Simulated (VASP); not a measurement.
# SnTe (R-3m) in VASP: a series of runs

SnTe is run at these levels: PBE; tasks: single point.

All numbers are computed with VASP 6.6.1; they aren't measurements. Logs are shortened: lines on timing, memory, paths and dates and some standing lists are left out, and cuts for length are marked.

### 1 The cell of the first run

Symmetry: R-3m, No. 166, trigonal system. The conventional cell has a = 4.330 Å, b = 4.330 Å, c = 11.497 Å, α = 90.00°, β = 90.00°, γ = 120.00°. Sn (site symmetry -3m) has 6 Te at 3.15 Å within 4.1 Å. Te (site symmetry -3m) has 6 Sn at 3.15 Å within 4.1 Å.

### 2 Single point, PBE (epitaxial 111 strain -4.0%)

INCAR

```
SYSTEM = SnTe
PREC = Accurate
ENCUT = 500
EDIFF = 1E-6
ISMEAR = -1
SIGMA = 0.02
LREAL = .FALSE.
LASPH = .TRUE.
NELM = 120
ALGO = Normal
ISIF = 2
LWAVE = .FALSE.
LCHARG = .FALSE.
GGA = PE
NBANDS = 17
GGA_COMPAT = .FALSE.
```

KPOINTS

```
regular mesh
0
G
  8 8 8
  0 0 0
```

POSCAR

```
SnTe
1.0
    0.1714566443      3.2332137759      3.2332137759
    3.2332137759      0.1714566443      3.2332137759
    3.2332137759      3.2332137759      0.1714566443
Sn Te
1 1
Direct
    0.0000000000      0.0000000000      0.0000000000
    0.5000000000      0.5000000000      0.5000000000
```

Potentials or basis: VASP PAW PBE potentials, release 64 (Sn_d, Te).

On the command line:

```sh
cat potpaw_PBE.64/Sn_d/POTCAR potpaw_PBE.64/Te/POTCAR > POTCAR
mpirun -np 1 vasp_std > vasp.out
```

OUTCAR:

```text
SYSTEM = SnTe
   PREC = Accurate
   ENCUT = 500
   EDIFF = 1E-6
   ISMEAR = -1
   LREAL = .FALSE.
   LASPH = .TRUE.
   NELM = 120
   ISIF = 2
   GGA = PE

 ion  position               nearest neighbor table
   1  0.000  0.000  0.000-   2 3.15   2 3.15   2 3.15   2 3.15   2 3.15   2 3.15
   2  0.500  0.500  0.500-   1 3.15   1 3.15   1 3.15   1 3.15   1 3.15   1 3.15

  LATTYP: Found a trigonal (rhomboedric) cell.
 ALAT       =     4.5756682596
 COS(alpha) =     0.5522532771

  Lattice vectors:

 A1 = (   0.1714566443,   3.2332137759,   3.2332137759)
 A2 = (   3.2332137759,   0.1714566443,   3.2332137759)
 A3 = (   3.2332137759,   3.2332137759,   0.1714566443)

Analysis of symmetry for initial positions (statically):
=====================================================================
 Subroutine PRICEL returns:
 Original cell was already a primitive cell.

 Routine SETGRP: Setting up the symmetry group for a
 trigonal (rhombohedral) supercell.

 Subroutine GETGRP returns: Found 12 space group operations
 (whereof 12 operations were pure point group operations)
 out of a pool of 12 trial point group operations.

The static configuration has the point symmetry D_3d.

Analysis of symmetry for dynamics (positions and initial velocities):
=====================================================================
 Subroutine PRICEL returns:
 Original cell was already a primitive cell.

 Routine SETGRP: Setting up the symmetry group for a
 trigonal (rhombohedral) supercell.

 Subroutine GETGRP returns: Found 12 space group operations
 (whereof 12 operations were pure point group operations)
 out of a pool of 12 trial point group operations.

The dynamic configuration has the point symmetry D_3d.

 Subroutine INISYM returns: Found 12 space group operations
 (whereof 12 operations are pure point group operations),
 and found     1 'primitive' translations

----------------------------------------------------------------------------------------

                                     Primitive cell

  volume of cell :      62.2259

  direct lattice vectors                    reciprocal lattice vectors
     0.171456644  3.233213776  3.233213776    -0.167523087  0.159086750  0.159086750
     3.233213776  0.171456644  3.233213776     0.159086750 -0.167523087  0.159086750
     3.233213776  3.233213776  0.171456644     0.159086750  0.159086750 -0.167523087

  length of vectors
     4.575668260  4.575668260  4.575668260     0.280501645  0.280501645  0.280501645

  position of ions in fractional coordinates (direct lattice)
     0.000000000  0.000000000  0.000000000
     0.500000000  0.500000000  0.500000000

  ion indices of the primitive-cell ions
   primitive index   ion index
                 1           1
                 2           2

----------------------------------------------------------------------------------------

 KPOINTS: regular mesh

Automatic generation of k-mesh.
 Grid dimensions read from file:
 generate k-points for:    8    8    8

 Generating k-lattice:

  Cartesian coordinates                     Fractional coordinates (reciprocal lattice)
    -0.020940386  0.019885844  0.019885844     0.125000000  0.000000000  0.000000000
     0.019885844 -0.020940386  0.019885844     0.000000000  0.125000000  0.000000000
     0.019885844  0.019885844 -0.020940386     0.000000000  0.000000000  0.125000000

  Length of vectors
     0.035062706  0.035062706  0.035062706

  Shift w.r.t. Gamma in fractional coordinates (k-lattice)
     0.000000000  0.000000000  0.000000000

 Subroutine IBZKPT returns following result:
 ===========================================

 Found     65 irreducible k-points:

 Following reciprocal coordinates:
            Coordinates               Weight
  0.000000  0.000000  0.000000      1.000000
  0.125000  0.000000  0.000000      6.000000
  0.250000  0.000000  0.000000      6.000000
  0.375000 -0.000000 -0.000000      6.000000
  0.500000  0.000000  0.000000      3.000000
  0.125000  0.125000 -0.000000      6.000000
[... 16 lines left out ...]
  0.250000  0.125000  0.125000      6.000000
  0.375000  0.125000  0.125000      6.000000
 [... further k-points ...]
   k-points           NKPTS =     65   k-points in BZ     NKDIM =     65   number of bands    NBANDS=     17
   number of dos      NEDOS =    301   number of ions     NIONS =      2
   total plane-waves  NPLWV =  46656
   dimension x,y,z NGX =    36 NGY =   36 NGZ =   36
   dimension x,y,z NGXF=    72 NGYF=   72 NGZF=   72
   ions per type =               1   1
   NGX,Y,Z   is equivalent  to a cutoff of  13.08, 13.08, 13.08 a.u.
   NGXF,Y,Z  is equivalent  to a cutoff of  26.16, 26.16, 26.16 a.u.
 SYSTEM =  SnTe
   PREC   = accura    normal or accurate (medium, high low for compatibility)
   ISTART =      0    job   : 0-new  1-cont  2-samecut
   ICHARG =      2    charge: 1-file 2-atom 10-const
   ISPIN  =      1    spin polarized calculation?
   LNONCOLLINEAR =      F non collinear calculations
   LSORBIT =      F    spin-orbit coupling
   LASPH  =      T    aspherical Exc in radial PAW
   ENCUT  =  500.0 eV  36.75 Ry    6.06 a.u.   8.34  8.34  8.34*2*pi/ulx,y,z
   NELM   =    120;   NELMIN=  2; NELMDL= -5     # of ELM steps
   EDIFF  = 0.1E-05   stopping-criterion for ELM
   LREAL  =      F    real-space projection
   EDIFFG = 0.1E-04   stopping-criterion for IOM
   NSW    =      0    number of steps for IOM
   IBRION =     -1    ionic relax: 0-MD 1-quasi-New 2-CG
   NFREE  =      0    steps in history (QN), initial steepest desc. (CG)
   ISIF   =      2    stress and relaxation
   ISYM   =      2    0-nonsym 1-usesym 2-fastsym
   POTIM  = 0.5000    time-step for ionic-motion
   TEBEG  =    0.0;   TEEND  =   0.0 temperature during run
   PSTRESS=    0.0 pullay stress
   NELECT =      20.0000    total number of electrons
   NUPDOWN=      -1.0000    fix difference up-down
   EMIN   =  10.00;   EMAX   =-10.00  energy-range for DOS
   EFERMI =   0.00;   METHOD = LEGACY
   ISMEAR =    -1;   SIGMA  =   0.02  broadening in eV -4-tet -1-fermi 0-gaus
   EFERMI_NEDOS =   21; number of points for ismear=-14 and -15
   IALGO  =     38    algorithm
   IMIX   =      4    mixing-type and parameters
     AMIX     =   0.40;   BMIX     =  1.00
     AMIX_MAG =   1.60;   BMIX_MAG =  1.00
  volume/ion in A,a.u.               =      31.11       209.96
  Fermi-wavevector in a.u.,A,eV,Ry     =   1.121401  2.119141 17.109887  1.257541
  Thomas-Fermi vector in A             =   2.258055
   LORBIT       =      0    0 simple, 1 ext, 2 COOP (PROOUT), +10 PAW based schemes
   GGA     = PE    functional components
   LHFCALC =     F    Hartree Fock is set to
   AEXX    =    0.0000 exact exchange contribution
   IVDW    =     0    specifies the selected vdW correction
   LEPSILON=     F    determine dielectric tensor
   LRPA    =     F    only Hartree local field effects (RPA)
 non-spin polarized calculation
  energy-cutoff  :      500.00
  volume of cell :       62.23
 maximum number of plane-waves:      1594
 NGX is ok and might be reduce to    36

 number of electron      20.0000000 magnetization

 Free energy of the ion-electron system (eV)
  ---------------------------------------------------
  ext. energy  EPLUGINS =         0.00000000
  ---------------------------------------------------
  free energy    TOTEN  =        -7.51044504 eV

  energy without entropy =       -7.51005885  energy(sigma->0) =       -7.51025194

 E-fermi :   7.0006     XC(G=0):  -9.5231

 val. band max:        6.9911336712   @ k =   0.5000   0.0000   0.0000
 cond. band min:       7.0963976806   @ k =  -0.1250   0.5000   0.1250
 fundamental gap:      0.1052640094
 Fermi energy:         7.0006457721

 k-point     1 :       0.0000    0.0000    0.0000
  band No.  band energies     occupation
      1     -14.8947      2.00000
      2     -14.8947      2.00000
      3     -14.8866      2.00000
      4     -14.8864      2.00000
      5     -14.8864      2.00000
      6      -5.8067      2.00000
[... 9 lines left out ...]
     16      12.1171      0.00000
     17      13.9143      0.00000

 k-point     2 :       0.1250    0.0000    0.0000
  band No.  band energies     occupation
      1     -14.8954      2.00000
      2     -14.8940      2.00000
      3     -14.8866      2.00000
      4     -14.8862      2.00000
      5     -14.8854      2.00000
      6      -5.6689      2.00000
[... 9 lines left out ...]
     16      12.4776      0.00000
     17      14.8956      0.00000

 k-point     3 :       0.2500    0.0000    0.0000
  band No.  band energies     occupation
      1     -14.8976      2.00000
      2     -14.8940      2.00000
      3     -14.8868      2.00000
      4     -14.8844      2.00000
      5     -14.8826      2.00000
      6      -5.2806      2.00000
[... 9 lines left out ...]
     16      13.4677      0.00000
     17      16.8856      0.00000

 k-point     4 :       0.3750   -0.0000   -0.0000
  band No.  band energies     occupation
      1     -14.9001      2.00000
      2     -14.8951      2.00000
      3     -14.8869      2.00000
      4     -14.8814      2.00000
      5     -14.8796      2.00000
      6      -4.7571      2.00000
[... 9 lines left out ...]
     16      14.9815      0.00000
     17      16.8242      0.00000
[... 343 lines left out ...]
      1     -14.8953      2.00000
      2     -14.8953      2.00000
      3     -14.8862      2.00000
      4     -14.8857      2.00000
      5     -14.8857      2.00000
      6      -5.6873      2.00000
[... 9 lines left out ...]
     16      12.3920      0.00000
     17      14.5715      0.00000

 k-point    23 :       0.2500    0.1250    0.1250
  band No.  band energies     occupation
      1     -14.8960      2.00000
      2     -14.8956      2.00000
      3     -14.8860      2.00000
      4     -14.8856      2.00000
      5     -14.8839      2.00000
      6      -5.4767      2.00000
[... 9 lines left out ...]
     16      13.0598      0.00000
     17      14.6164      0.00000

 k-point    24 :       0.3750    0.1250    0.1250
  band No.  band energies     occupation
      1     -14.8983      2.00000
      2     -14.8955      2.00000
      3     -14.8858      2.00000
      4     -14.8838      2.00000
      5     -14.8814      2.00000
      6      -5.0427      2.00000
[... 9 lines left out ...]
     16      14.0978      0.00000
     17      16.1888      0.00000

 [... further k-points ...]

------------------------ aborting loop because EDIFF is reached ----------------------------------------

  FORCE on cell =-STRESS in cart. coord.  units (eV):
  Direction    XX          YY          ZZ          XY          YZ          ZX
  --------------------------------------------------------------------------------------
  -------------------------------------------------------------------------------------
  Total        0.9487425      0.9487425      0.9487425     -0.3385324     -0.3385324     -0.3385324
  in kB       24.4279928     24.4279928     24.4279928     -8.7164512     -8.7164512     -8.7164512
  external PRESSURE =      24.4279928 kB  Pullay stress =       0.0000000 kB

 VOLUME and BASIS-vectors are now :
 -----------------------------------------------------------------------------
  energy-cutoff  :      500.00
  volume of cell :       62.23
      direct lattice vectors                 reciprocal lattice vectors
     0.171456644  3.233213776  3.233213776    -0.167523087  0.159086750  0.159086750
     3.233213776  0.171456644  3.233213776     0.159086750 -0.167523087  0.159086750
     3.233213776  3.233213776  0.171456644     0.159086750  0.159086750 -0.167523087

 POSITION                                       TOTAL-FORCE (eV/Angst)
 -----------------------------------------------------------------------------------
      0.00000      0.00000      0.00000         0.000000      0.000000      0.000000
      3.31894      3.31894      3.31894        -0.000000     -0.000000     -0.000000
 -----------------------------------------------------------------------------------
    total drift:                               -0.000000      0.000000      0.000000

  FREE ENERGIE OF THE ION-ELECTRON SYSTEM (eV)
  ---------------------------------------------------
  free  energy   TOTEN  =        -7.5104450365 eV

  energy  without entropy=       -7.5100588461  energy(sigma->0) =       -7.51025194
```

It took 56 s on 1 thread of Intel Xeon 8481C, shared host; peak memory 0.24 GiB.

Results:

```
Free energy            : -7.5104 eV
Pressure               : 2.4 GPa
Band gap on the k mesh : zero (bands 10 and 11 overlap by 0.49 eV)
```

Stress tensor (GPa, compression positive):
```
 2.44 -0.87 -0.87
-0.87  2.44 -0.87
-0.87 -0.87  2.44
```

Caveat: the cell differs from its parent crystal (epitaxial 111 strain -4.0%); semilocal functionals underestimate gaps, and a narrow one can read as zero; spin-orbit coupling is left out, which moves the levels of the heavy elements.

### 3 Single point, PBE (epitaxial 111 strain -3.0%)

INCAR

```
PREC = Accurate ; ENCUT = 500
EDIFF = 1E-6 ; ISMEAR = -1
SIGMA = 0.02 ; LREAL = F
LASPH = T ; NELM = 120
ALGO = Normal ; ISIF = 2
LWAVE = F ; LCHARG = T
GGA = PE ; LELF = T
LVHAR = T ; NBANDS = 17
GGA_COMPAT = F
```

KPOINTS

```
regular mesh
0
Gamma
  8 8 8
```

POSCAR

```
SnTe
1.0
    0.1303180910      3.2239685261      3.2239685261
    3.2239685261      0.1303180910      3.2239685261
    3.2239685261      3.2239685261      0.1303180910
Sn Te
1 1
Direct
    0.0000000000      0.0000000000      0.0000000000
    0.5000000000      0.5000000000      0.5000000000
```

Potentials or basis: VASP PAW PBE potentials, release 64 (Sn_d, Te).

On the command line:

```sh
cat potpaw_PBE.64/Sn_d/POTCAR potpaw_PBE.64/Te/POTCAR > POTCAR
mpirun -np 1 vasp_std > vasp.out
```

Wall time 61 s (1 thread of Intel Xeon 8481C, shared host); peak memory 0.24 GiB.

It converged, with:

```
Free energy            : -7.5321 eV
Pressure               : 1.9 GPa
Band gap on the k mesh : zero (bands 10 and 11 overlap by 0.37 eV)
```

Stress tensor (GPa, compression positive):
```
 1.87 -0.64 -0.64
-0.64  1.87 -0.64
-0.64 -0.64  1.87
```

Levels at points of the mesh, in eV from the Fermi level:
```csv
k point,band 6,band 7,band 8,band 9,band 10,band 11,band 12,band 13,band 14,band 15
"(0.00, 0.00, 0.00)",-12.72,-4.71,-2.48,-1.88,-1.88,3.33,3.33,3.52,4.37,5.06
"(0.50, 0.00, 0.00)",-11.41,-8.20,-1.94,-1.71,-0.19,0.01,0.33,0.46,7.66,7.96
"(0.50, 0.50, 0.00)",-11.15,-6.43,-5.49,-3.87,-3.46,2.26,4.82,4.94,6.32,8.94
"(0.50, 0.50, 0.50)",-11.55,-8.44,-1.54,-1.54,0.38,0.47,0.70,0.70,7.58,8.49
```

Caveat: the cell differs from its parent crystal (epitaxial 111 strain -3.0%); semilocal functionals underestimate gaps, and a narrow one can read as zero; spin-orbit coupling is left out, which moves the levels of the heavy elements.

The gap in the log of VASP goes by the Fermi energy; the results here count the filled bands.